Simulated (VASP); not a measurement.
# Be in VASP: further runs

Aim: see how the results for Be move with the level of theory and the settings. Levels: PBE, HSE06, PBE0. Tasks: single point.

Program: VASP 6.6.1. These are calculated values, not measurements. Logs are shortened: lines on timing, memory, paths and dates and some standing lists are left out, and cuts for length are marked.

**1. The cell of the first run**

The cell holds a single atom in a box, 1 atom: a = 14.000 Å, b = 14.400 Å, c = 14.800 Å, α = 90.00°, β = 90.00°, γ = 90.00°.

**2. Single point, PBE, collinear spin, zero start**

INCAR

```
SYSTEM = Be
ALGO = Normal
EDIFF = 1E-6
ENCUT = 520
GGA = PE
GGA_COMPAT = .FALSE.
ISIF = 2
ISMEAR = -1
ISPIN = 2
ISYM = 0
LASPH = .TRUE.
LCHARG = .FALSE.
LORBIT = 11
LREAL = .FALSE.
LWAVE = .FALSE.
MAGMOM = 0.01
NBANDS = 11
NELM = 200
PREC = Accurate
SIGMA = 0.01
```

KPOINTS

```
k-points
0
G
  1 1 1
  0 0 0
```

POSCAR

```
Be
1.0
   14.0000000000      0.0000000000      0.0000000000
    0.0000000000     14.4000000000      0.0000000000
    0.0000000000      0.0000000000     14.8000000000
Be
1
Direct
    0.5000000000      0.5000000000      0.5000000000
```

Potentials or basis: VASP PAW PBE potentials, release 64 (Be).

On the command line:

```console
$ cat potpaw_PBE.64/Be/POTCAR > POTCAR
$ mpirun -np 1 vasp_gam > vasp.out
```

OUTCAR:

```text
SYSTEM = Be
   EDIFF = 1E-6
   ENCUT = 520
   GGA = PE
   ISIF = 2
   ISMEAR = -1
   ISPIN = 2
   ISYM = 0
   LASPH = .TRUE.
   LORBIT = 11
   LREAL = .FALSE.
   NELM = 200
   PREC = Accurate

 ion  position               nearest neighbor table
   1  0.500  0.500  0.500-

IMPORTANT INFORMATION: All symmetrisations will be switched off!
NOSYMM: (Re-)initialisation of all symmetry stuff for point group C_1.

----------------------------------------------------------------------------------------

                                     Primitive cell

  volume of cell :    2983.6800

  direct lattice vectors                    reciprocal lattice vectors
    14.000000000  0.000000000  0.000000000     0.071428571  0.000000000  0.000000000
     0.000000000 14.400000000  0.000000000     0.000000000  0.069444444  0.000000000
     0.000000000  0.000000000 14.800000000     0.000000000  0.000000000  0.067567568

  length of vectors
    14.000000000 14.400000000 14.800000000     0.071428571  0.069444444  0.067567568

  position of ions in fractional coordinates (direct lattice)
     0.500000000  0.500000000  0.500000000

  ion indices of the primitive-cell ions
   primitive index   ion index
                 1           1

----------------------------------------------------------------------------------------

 KPOINTS: k-points

Automatic generation of k-mesh.
 Grid dimensions read from file:
 generate k-points for:    1    1    1

 Generating k-lattice:

  Cartesian coordinates                     Fractional coordinates (reciprocal lattice)
     0.071428571  0.000000000  0.000000000     1.000000000  0.000000000  0.000000000
     0.000000000  0.069444444  0.000000000     0.000000000  1.000000000  0.000000000
     0.000000000  0.000000000  0.067567568     0.000000000  0.000000000  1.000000000

  Length of vectors
     0.071428571  0.069444444  0.067567568

  Shift w.r.t. Gamma in fractional coordinates (k-lattice)
     0.000000000  0.000000000  0.000000000

 Subroutine IBZKPT returns following result:
 ===========================================

 Found      1 irreducible k-points:

 Following reciprocal coordinates:
            Coordinates               Weight
  0.000000  0.000000  0.000000      1.000000
   k-points           NKPTS =      1   k-points in BZ     NKDIM =      1   number of bands    NBANDS=     11
   number of dos      NEDOS =    301   number of ions     NIONS =      1
   total plane-waves  NPLWV = ******
   dimension x,y,z NGX =   108 NGY =  108 NGZ =  112
   dimension x,y,z NGXF=   216 NGYF=  216 NGZF=  224
   ions per type =               1
   NGX,Y,Z   is equivalent  to a cutoff of  12.82, 12.47, 12.58 a.u.
   NGXF,Y,Z  is equivalent  to a cutoff of  25.65, 24.94, 25.16 a.u.
 SYSTEM =  Be
   PREC   = accura    normal or accurate (medium, high low for compatibility)
   ISTART =      0    job   : 0-new  1-cont  2-samecut
   ICHARG =      2    charge: 1-file 2-atom 10-const
   ISPIN  =      2    spin polarized calculation?
   LNONCOLLINEAR =      F non collinear calculations
   LSORBIT =      F    spin-orbit coupling
   LASPH  =      T    aspherical Exc in radial PAW
   ENCUT  =  520.0 eV  38.22 Ry    6.18 a.u.  26.03 26.77 27.52*2*pi/ulx,y,z
   NELM   =    200;   NELMIN=  2; NELMDL= -5     # of ELM steps
   EDIFF  = 0.1E-05   stopping-criterion for ELM
   LREAL  =      F    real-space projection
   EDIFFG = 0.1E-04   stopping-criterion for IOM
   NSW    =      0    number of steps for IOM
   IBRION =     -1    ionic relax: 0-MD 1-quasi-New 2-CG
   NFREE  =      0    steps in history (QN), initial steepest desc. (CG)
   ISIF   =      2    stress and relaxation
   ISYM   =      0    0-nonsym 1-usesym 2-fastsym
   POTIM  = 0.5000    time-step for ionic-motion
   TEBEG  =    0.0;   TEEND  =   0.0 temperature during run
   PSTRESS=    0.0 pullay stress
   NELECT =       2.0000    total number of electrons
   NUPDOWN=      -1.0000    fix difference up-down
   EMIN   =  10.00;   EMAX   =-10.00  energy-range for DOS
   EFERMI =   0.00;   METHOD = LEGACY
   ISMEAR =    -1;   SIGMA  =   0.01  broadening in eV -4-tet -1-fermi 0-gaus
   EFERMI_NEDOS =   21; number of points for ismear=-14 and -15
   IALGO  =     38    algorithm
   IMIX   =      4    mixing-type and parameters
     AMIX     =   0.40;   BMIX     =  1.00
     AMIX_MAG =   1.60;   BMIX_MAG =  1.00
  volume/ion in A,a.u.               =    2983.68     20134.87
  Fermi-wavevector in a.u.,A,eV,Ry     =   0.143274  0.270749  0.279293  0.020527
  Thomas-Fermi vector in A             =   0.807119
   LORBIT       =     11    0 simple, 1 ext, 2 COOP (PROOUT), +10 PAW based schemes
   GGA     = PE    functional components
   LHFCALC =     F    Hartree Fock is set to
   AEXX    =    0.0000 exact exchange contribution
   IVDW    =     0    specifies the selected vdW correction
   LEPSILON=     F    determine dielectric tensor
   LRPA    =     F    only Hartree local field effects (RPA)
 spin polarized calculation
  energy-cutoff  :      520.00
  volume of cell :     2983.68
 maximum number of plane-waves:     40220
 NGX is ok and might be reduce to   108

 number of electron       2.0000000 magnetization       0.0000085

 number of electron       2.0000000 magnetization      -0.0000120

 Free energy of the ion-electron system (eV)
  ---------------------------------------------------
  ext. energy  EPLUGINS =         0.00000000
  ---------------------------------------------------
  free energy    TOTEN  =        -0.03839412 eV

  energy without entropy =       -0.03839412  energy(sigma->0) =       -0.03839412

 E-fermi :  -5.3064     XC(G=0):  -0.3111

 val. band max:       -5.5664036954   @ k =   0.0000   0.0000   0.0000
 cond. band min:      -1.9745359214   @ k =   0.0000   0.0000   0.0000
 fundamental gap:      3.5918677741
 Fermi energy:        -5.3064322068

 spin component 1

 k-point     1 :       0.0000    0.0000    0.0000
  band No.  band energies     occupation
      1      -5.5664      1.00000
      2      -1.9745      0.00000
      3      -1.9744      0.00000
      4      -1.9743      0.00000
      5      -0.1432      0.00000
      6       0.5665      0.00000
      7       0.5967      0.00000
      8       0.6013      0.00000
      9       0.6332      0.00000
     10       0.6561      0.00000
     11       0.6727      0.00000
 Fermi energy:        -5.3064322068

 spin component 2

 k-point     1 :       0.0000    0.0000    0.0000
  band No.  band energies     occupation
      1      -5.5664      1.00000
      2      -1.9745      0.00000
      3      -1.9744      0.00000
      4      -1.9743      0.00000
      5      -0.1437      0.00000
      6       0.5753      0.00000
      7       0.5886      0.00000
      8       0.6067      0.00000
      9       0.6264      0.00000
     10       0.6428      0.00000
     11       0.6662      0.00000

------------------------ aborting loop because EDIFF is reached ----------------------------------------

  FORCE on cell =-STRESS in cart. coord.  units (eV):
  Direction    XX          YY          ZZ          XY          YZ          ZX
  --------------------------------------------------------------------------------------
  -------------------------------------------------------------------------------------
  Total       -0.0002810     -0.0002068     -0.0001919      0.0000000     -0.0000000     -0.0000000
  in kB       -0.0001509     -0.0001111     -0.0001030      0.0000000     -0.0000000     -0.0000000
  external PRESSURE =      -0.0001217 kB  Pullay stress =       0.0000000 kB

 VOLUME and BASIS-vectors are now :
 -----------------------------------------------------------------------------
  energy-cutoff  :      520.00
  volume of cell :     2983.68
      direct lattice vectors                 reciprocal lattice vectors
    14.000000000  0.000000000  0.000000000     0.071428571  0.000000000  0.000000000
     0.000000000 14.400000000  0.000000000     0.000000000  0.069444444  0.000000000
     0.000000000  0.000000000 14.800000000     0.000000000  0.000000000  0.067567568

 POSITION                                       TOTAL-FORCE (eV/Angst)
 -----------------------------------------------------------------------------------
      7.00000      7.20000      7.40000         0.000000     -0.000000      0.000000
 -----------------------------------------------------------------------------------
    total drift:                                0.000000     -0.000000      0.000000

  FREE ENERGIE OF THE ION-ELECTRON SYSTEM (eV)
  ---------------------------------------------------
  free  energy   TOTEN  =        -0.0383941167 eV

  energy  without entropy=       -0.0383941167  energy(sigma->0) =       -0.03839412

 total charge

# of ion       s       p       d       tot
------------------------------------------
    1        0.671   0.000   0.000   0.671

 magnetization (x)

# of ion       s       p       d       tot
------------------------------------------
    1        0.000   0.000   0.000   0.000
```

Wall time 6.3 min (1 thread of Intel Xeon (Emerald Rapids), shared host); peak memory 2.6 GiB.

What came out:

```yaml
Free_energy: -0.0384 eV
Pressure: 0.0 GPa
Band_gap_on_the_k_mesh: 3.59 eV
Net_moment: 0.00 μB per cell
Valence_electrons_inside_the_program's_atomic_spheres: Be 0.67
```

Levels at points of the mesh, in eV from the valence-band top:
Spin up:
```
           k point  band 1  band 2  band 3  band 4  band 5
(0.00, 0.00, 0.00)    0.00    3.59    3.59    3.59    5.42
```
Spin down:
```csv
k point,band 1,band 2,band 3,band 4
"(0.00, 0.00, 0.00)",0.00,3.59,3.59,3.59
```

**3. Single point, HSE06, collinear spin, zero start**

POSCAR is that of step 2.

INCAR.step1

```
SYSTEM = Be
PREC = Accurate
ENCUT = 520
EDIFF = 1E-5
ISMEAR = -1
SIGMA = 0.01
LREAL = .False.
LASPH = .True.
NELM = 150
ALGO = Normal
ISIF = 2
LWAVE = .True.
LCHARG = .False.
ISPIN = 2
MAGMOM = 0.01
LORBIT = 11
GGA = PE
ISYM = 0
NBANDS = 11
```

INCAR.step2

```
SYSTEM = Be
PREC = Accurate
ENCUT = 520
EDIFF = 1E-6
ISMEAR = -1
SIGMA = 0.01
LREAL = .False.
LASPH = .True.
NELM = 150
ALGO = Normal
ISIF = 2
LWAVE = .False.
LCHARG = .False.
ISPIN = 2
MAGMOM = 0.01
LORBIT = 11
GGA = PE
LHFCALC = .True.
HFSCREEN = 0.2079
PRECFOCK = Normal
ISTART = 1
ISYM = 0
NBANDS = 11
```

KPOINTS

```
regular mesh
0
Gamma
  1 1 1
  0 0 0
```

Potentials or basis: VASP PAW PBE potentials, release 64 (Be).

On the command line:

```console
$ cat potpaw_PBE.64/Be/POTCAR > POTCAR
$ cp INCAR.step1 INCAR
$ mpirun -np 1 vasp_gam > vasp.out
$ cp INCAR.step2 INCAR
$ mpirun -np 1 vasp_gam > vasp.out
```

Run time: 4.5 min. Hardware: 1 thread of AMD EPYC 9R45 (Zen 5), shared host; peak memory 2.8 GiB.

It converged, with:

```
Free energy                                           : -0.1117 eV
Pressure                                              : 0.0 GPa
Band gap on the k mesh                                : 4.51 eV
Net moment                                            : 0.00 μB per cell
Valence electrons inside the program's atomic spheres : Be 0.67
```

Levels at points of the mesh, in eV from the valence-band top:
Spin up:
```
           k point  band 1  band 2  band 3  band 4  band 5
(0.00, 0.00, 0.00)    0.00    4.51    4.52    4.52    5.91
```
Spin down:
```tsv
k point	band 1	band 2	band 3	band 4	band 5
(0.00, 0.00, 0.00)	0.00	4.51	4.52	4.52	5.91
```

Caveat: the PAW data sets were made with another functional, which shifts forces and pressure a little.

(Part 1 of 2 ends here.)
